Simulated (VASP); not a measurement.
Wanted: the native input for a VASP 6.6.1 run.

- Task: relaxation of cell and atoms
- Functional: PBE
- Potentials or basis: VASP PAW PBE potentials, release 64 (Mg_sv, Zn, S)
- Cutoff: 840 eV
- k mesh: 4 × 2 × 2
- Occupations: gaussian, width 0.1 eV
- Spin: no spin polarisation
- Dipole correction: no
- Further INCAR settings: ALGO = Normal; EDIFF = 1e-07; IBRION = 2; EDIFFG = -0.025; NSW = 80; ISIF = 3

The structure of Mg3ZnS4 lies in POSCAR:

```
Mg3ZnS4
1.0
    0.0378024624     -0.0147039276      3.6240924567
    3.6702936462     -5.1725493414      0.0586162584
    3.7059687909      5.1976781602      0.0169097727
Mg Zn S
3 1 4
Direct
    0.5027043411      1.0420444234      0.5032015686
    0.4855286213      0.4646826442      1.0305470489
   -0.0487560282      0.5184871036      0.4888662738
    0.0600721327     -0.0510754209      0.0040256550
    0.0011652611      0.7605642486      0.2529726654
    0.4837722022      0.7686968862      0.7230352933
    0.5211860203      0.2517364431      0.2351837849
   -0.0056725506      0.2448636719      0.7621677102
```

These files were run (other wordings do the same):

INCAR

```
SYSTEM = Mg3ZnS4
PREC = Accurate ; ENCUT = 840
EDIFF = 1E-7 ; ISMEAR = 0
SIGMA = 0.1 ; LREAL = .FALSE.
LASPH = .TRUE. ; NELM = 120
ALGO = Normal ; ISIF = 3
LWAVE = .FALSE. ; LCHARG = .FALSE.
GGA = PE ; IBRION = 2
NSW = 80 ; EDIFFG = -0.025
GGA_COMPAT = .FALSE. ; NELMIN = 4
```

KPOINTS

```
Automatic mesh
0
G
  4 2 2
  0 0 0
```

Potentials or basis: VASP PAW PBE potentials, release 64 (Mg_sv, Zn, S).

Run with:

```console
$ cat potpaw_PBE.64/Mg_sv/POTCAR potpaw_PBE.64/Zn/POTCAR potpaw_PBE.64/S/POTCAR > POTCAR
$ mpirun -np 1 vasp_std > vasp.out
```

It gave:

The relaxed volume is 17.61 Å³/atom. The relaxed cell is a = 3.680 Å, b = 6.372 Å, c = 6.372 Å, α = 109.48°, β = 89.86°, γ = 89.86° and the space group after relaxing (to 0.1 Å) is Cmmm (No. 65). The energy gained by relaxing is 121.2 meV/atom, the ionic steps are 24 and the pressure after relaxing is 0.0 GPa. The largest force after relaxing is 0.020 eV/Å and the band gap on the k mesh is 1.29 eV (least direct gap 1.48 eV).

Caveat: the k points lie up to 0.52 Å⁻¹ apart in the final cell.

Wall time 39 min on 1 thread of Intel(R) Xeon(R) Platinum 8259CL CPU @ 2.50GHz (Skylake/Cascade Lake) (shared host), peak memory 0.44 GiB.
